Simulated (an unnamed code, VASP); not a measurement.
**One calculation of Ga2AsP, two programs**

File INCAR:

```
ALGO     = Normal         # electronic algorithm
EDIFF    = 1E-6           # SCF threshold, eV
ENCUT    = 500            # plane-wave cutoff, eV
GGA      = PS             # functional
GGA_COMPAT= False        
ISIF     = 2              # what is computed and relaxed
ISMEAR   = 0              # smearing method
LASPH    = True           # aspherical terms in the spheres
LCHARG   = True           # write CHGCAR
LELF     = True           # ELF
LREAL    = False          # projectors in reciprocal space
LVHAR    = True         
LWAVE    = False          # write WAVECAR
NBANDS   = 26             # bands
NELM     = 120            # most SCF steps
PREC     = Accurate       # precision mode
SIGMA    = 0.05           # smearing width, eV
```

KPOINTS

```
k-points
0
Gamma
  12 12 12
```

Contents of POSCAR:

```
Ga2AsP
1.0
    1.9651094380      1.1345564630      6.7381281161
   -1.9651094380      1.1345564630      6.7381281161
    0.0000000000     -2.2691129261      6.7381281161
Ga P As
2 1 1
Direct
    0.9975557000      0.9975557000      0.9975557000
    0.5024910400      0.5024910400      0.5024910400
    0.6250197800      0.6250197800      0.6250197800
    0.1249334700      0.1249334700      0.1249334700
```

Input for the unnamed code:

```yaml
crystal:
  lattice:
    - [1.965109438, 1.134556463, 6.7381281161]
    - [-1.965109438, 1.134556463, 6.7381281161]
    - [0.0, -2.2691129261, 6.7381281161]
  atoms:
    - { symbol: Ga, position: [0.9975557, 0.9975557, 0.9975557] }
    - { symbol: Ga, position: [0.50249104, 0.50249104, 0.50249104] }
    - { symbol: P, position: [0.62501978, 0.62501978, 0.62501978] }
    - { symbol: As, position: [0.12493347, 0.12493347, 0.12493347] }
basis:
  ecutwfc: 420
kpoints:
  mp_grid: { grid: [12, 12, 12] }
hamiltonian:
  xc: pbesol
scf:
  occupations: { method: gaussian, width: 0.05 }
output:
  forces: true
  stress: true
  eigenvalues: true
  write_density: true
  write_potential: true
  elf: true
  volumetric_format: npy
```

Change from the starting cell: strain +0.000 along x and y, +0.050 along z, atoms carried along.

Alike in both runs: task single point; functional PBEsol; k mesh 12 × 12 × 12; occupations gaussian, width 0.05 eV; no spin polarisation.

```csv
,VASP,unnamed code
version,VASP 6.6.1,unnamed code
potentials or method,"VASP PAW PBE potentials, release 64 (Ga_d, P, As)","scalar-relativistic, plane waves, PAW"
plane-wave cutoff (eV),500,420
valence electrons in the cell,36,46
```

VASP gave:

| Quantity | Value |
| --- | --- |
| gap on the k mesh at the Fermi level (eV) | 0.48 |
| least direct gap on the mesh (eV) | 0.48 |
| pressure (GPa) | -3.4 |
| traceless stress, the component that is largest in VASP (GPa) | -4.15 |
| rms of the force components (eV/Å) | 0.142 |

What did the unnamed code give for the same quantities?

gap on the k mesh at the Fermi level (eV): 0.47; least direct gap on the mesh (eV): 0.47; pressure (GPa): -3.4; traceless stress, the component that is largest in VASP (GPa): -4.14; rms of the force components (eV/Å): 0.141.

VASP's potentials were made for PBE, not for PBEsol. Atom by atom the forces differ by 0.005 eV/Å (rms over components). VASP's potentials hold 36 valence electrons a cell and the unnamed code's 46, so a difference there can come from the potentials and not from the codes.

Time and hardware:

|  | unnamed code | VASP |
| --- | --- | --- |
| wall time | 113 s | not given |
| run on | 1 thread | 1 core |
| processor | Intel Xeon at 2.5 GHz (Skylake/Cascade Lake) | virtual AMD Turin |
| launch command | `dft run input.yaml --threads 1 --pin off --max-ram 2560MiB --backend cpu --events-out ev --progress --plain --runs-dir out` | `mpirun -np 1 vasp_std > vasp.out` |

Each time is that of a single run on a shared host, so it is rough. A run may also have computed things that aren't shown. The unnamed code was a development build. These times show the scale of the cost.
